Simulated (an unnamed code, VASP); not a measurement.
# Two plane-wave programs on Mg5SiN2

Contents of INCAR:

```
SYSTEM = Mg5SiN2
PREC = Accurate
ENCUT = 600
EDIFF = 1E-7
ISMEAR = 0
SIGMA = 0.1
LREAL = .FALSE.
LASPH = .TRUE.
NELM = 120
ALGO = Normal
ISIF = 3
LWAVE = .FALSE.
LCHARG = .FALSE.
GGA = PE
IBRION = 2
NSW = 90
EDIFFG = -0.04
GGA_COMPAT = .FALSE.
NELMIN = 4
```

File KPOINTS:

```
Automatic mesh
0
G
  6 4 2
  0 0 0
```

Contents of POSCAR:

```
Mg5SiN2
1.0
    3.7215811192     -0.1232245855     -0.0322973426
    0.8972995050      5.3892446361     -0.0322299137
    0.1134887557      0.0601622089     12.4276570074
Mg Si N
10 2 4
Direct
    0.1345083178      0.0865051077      0.4041093882
    0.1336384326      0.0866633773      0.0953851952
    0.7024675312      0.5547363703      0.4237217963
    0.7068577344      0.5649052739      0.0790156034
    0.8662967175      0.9134017613      0.9041310089
    0.8660049454      0.9135181268      0.5954558939
    0.2977696934      0.4451784068      0.9237769514
    0.2929929042      0.4352903429      0.5788870095
    0.1651815209      0.6597297298      0.2558528847
    0.8349485592      0.3407177758      0.7558318690
    0.6457710007      0.2343355873      0.2486655499
    0.3535193460      0.7650595668      0.7486864267
    0.1671202479      0.7197205845      0.4463816597
    0.1726694962      0.7257127950      0.0469166629
    0.8329802679      0.2802781055      0.9462920765
    0.8272732844      0.2742470885      0.5468900240
```

Input for the unnamed code:

```yaml
crystal:
  lattice:
    - [3.7215811192, -0.1232245855, -0.0322973426]
    - [0.897299505, 5.3892446361, -0.0322299137]
    - [0.1134887557, 0.0601622089, 12.4276570074]
  atoms:
    - { symbol: Mg, position: [0.1345083178, 0.0865051077, 0.4041093882] }
    - { symbol: Mg, position: [0.1336384326, 0.0866633773, 0.0953851952] }
    - { symbol: Mg, position: [0.7024675312, 0.5547363703, 0.4237217963] }
    - { symbol: Mg, position: [0.7068577344, 0.5649052739, 0.0790156034] }
    - { symbol: Mg, position: [0.8662967175, 0.9134017613, 0.9041310089] }
    - { symbol: Mg, position: [0.8660049454, 0.9135181268, 0.5954558939] }
    - { symbol: Mg, position: [0.2977696934, 0.4451784068, 0.9237769514] }
    - { symbol: Mg, position: [0.2929929042, 0.4352903429, 0.5788870095] }
    - { symbol: Mg, position: [0.1651815209, 0.6597297298, 0.2558528847] }
    - { symbol: Mg, position: [0.8349485592, 0.3407177758, 0.755831869] }
    - { symbol: Si, position: [0.6457710007, 0.2343355873, 0.2486655499] }
    - { symbol: Si, position: [0.353519346, 0.7650595668, 0.7486864267] }
    - { symbol: "N", position: [0.1671202479, 0.7197205845, 0.4463816597] }
    - { symbol: "N", position: [0.1726694962, 0.725712795, 0.0469166629] }
    - { symbol: "N", position: [0.8329802679, 0.2802781055, 0.9462920765] }
    - { symbol: "N", position: [0.8272732844, 0.2742470885, 0.546890024] }
basis:
  ecutwfc: 420
kpoints:
  mp_grid: { grid: [6, 4, 2] }
hamiltonian:
  xc: pbe
scf:
  occupations: { method: gaussian, width: 0.1 }
  lower_state_search: "off"
output:
  forces: true
  stress: true
  eigenvalues: true
relax:
  adjacent_minimum: "off"
  f_tol: 0.04
  max_steps: 70
  cell: { stress_tol: 0.4 }
```

Change from the starting cell: the structure that the rattled cell fell into.

Alike in both runs: task relaxation of cell and atoms; functional PBE; k mesh 6 × 4 × 2; occupations gaussian, width 0.1 eV; no spin polarisation.

|  | VASP | unnamed code |
| --- | --- | --- |
| version | VASP 6.6.1 | unnamed code |
| potentials or method | VASP PAW PBE potentials, release 64 (Mg, Si, N) | scalar-relativistic, plane waves, PAW |
| plane-wave cutoff (eV) | 600 | 420 |
| valence electrons in the cell | 48 | 128 |

```csv
,VASP,unnamed code,unnamed code less VASP
"gap on the k mesh at the Fermi level, each at its own relaxed structure (eV)",none,none,-
relaxed volume (Å³/atom),15.60,15.65,+0.047
relaxed length of the cell vector where the two differ most in proportion (Å),3.724,3.748,+0.0240
```

A gap of «none» marks a metal or a gap that the smearing closes. VASP's potentials hold 48 valence electrons a cell and the unnamed code's 128, so a difference there can come from the potentials and not from the codes.

Run times:

|  | unnamed code | VASP |
| --- | --- | --- |
| wall time | 181 s | not given |
| run on | 1 thread | 1 core |
| processor | Intel Xeon Platinum 8259CL (Skylake/Cascade Lake) | virtual AMD Turin |
| launch command | `dft run input.yaml --threads 1 --pin off --max-ram 2560MiB --backend cpu --events-out ev --progress --plain --runs-dir out` | `mpirun -np 1 vasp_std > vasp.out` |

Each run was timed once on a host shared with other jobs, which can slow it. The unnamed code's time covers its whole relaxation, of 5 steps. The unnamed code was a development build. These times show the scale of the cost.
